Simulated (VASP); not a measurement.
Write the native input for VASP 6.6.1 that does the following.

```yaml
Task: single point
Functional: LDA
Potentials_or_basis: VASP PAW LDA potentials, release 64 (Te)
Cutoff: 520 eV
k_mesh: 9 × 9 × 6
Occupations: fermi-dirac, width 0.08 eV
Spin: no spin polarisation
Dipole_correction: no
k_mesh_for_the_DOS: 14 × 14 × 9
Occupations_for_the_DOS: tetrahedron
Further_INCAR_settings: ALGO = Normal; EDIFF = 1e-07
```

Te:

```xyz
3
Lattice="4.4580 0.0000 0.0000 -2.2290 3.8607 0.0000 0.0000 0.0000 5.9250" Properties=species:S:1:pos:R:3 pbc="T T T"
Te    3.3212    0.0000    1.9750
Te   -1.6606    2.8763    3.9500
Te    0.5684    0.9845    0.0000
```

These files were run (other wordings do the same):

POSCAR

```
Te
1.0
    4.4579994587      0.0000000000      0.0000000000
   -2.2289997294      3.8607407813      0.0000000000
    0.0000000000      0.0000000000      5.9250000000
Te
3
Direct
    0.7450000000      0.0000000000      0.3333333333
    0.0000000000      0.7450000000      0.6666666667
    0.2550000000      0.2550000000      0.0000000000
```

INCAR.step1

```
SYSTEM = Te
ALGO = Normal ; EDIFF = 1E-7
ENCUT = 520 ; GGA = CA
ISIF = 2 ; ISMEAR = -1
LASPH = .TRUE. ; LCHARG = .TRUE.
LREAL = .FALSE. ; LWAVE = .FALSE.
NBANDS = 16 ; NELM = 60
PREC = Accurate ; SIGMA = 0.08
```

KPOINTS.step1

```
k-points
0
G
  9 9 6
  0 0 0
```

INCAR.step2

```
SYSTEM = Te
ALGO = Normal ; EDIFF = 1E-7
ENCUT = 520 ; GGA = CA
ICHARG = 11 ; ISIF = 2
ISMEAR = -5 ; LASPH = .TRUE.
LCHARG = .FALSE. ; LORBIT = 11
LREAL = .FALSE. ; LWAVE = .FALSE.
NEDOS = 2001 ; NELM = 60
PREC = Accurate ; SIGMA = 0.08
```

KPOINTS.step2

```
k-points
0
G
  14 14 9
  0 0 0
```

Potentials or basis: VASP PAW LDA potentials, release 64 (Te).

Command:

```sh
$ cat potpaw_LDA.64/Te/POTCAR > POTCAR
$ cp INCAR.step1 INCAR
$ cp KPOINTS.step1 KPOINTS
$ mpirun -np 1 vasp_std > vasp.out
$ cp INCAR.step2 INCAR
$ cp KPOINTS.step2 KPOINTS
$ mpirun -np 1 vasp_std > vasp.out
```

Results of the run:

* Valence electrons inside the program's atomic spheres: Te 3.33

Run time: 2.9 min on 1 thread of AMD EPYC 7R13 Processor (Zen 3), with other jobs on the host, peak memory 0.31 GiB.
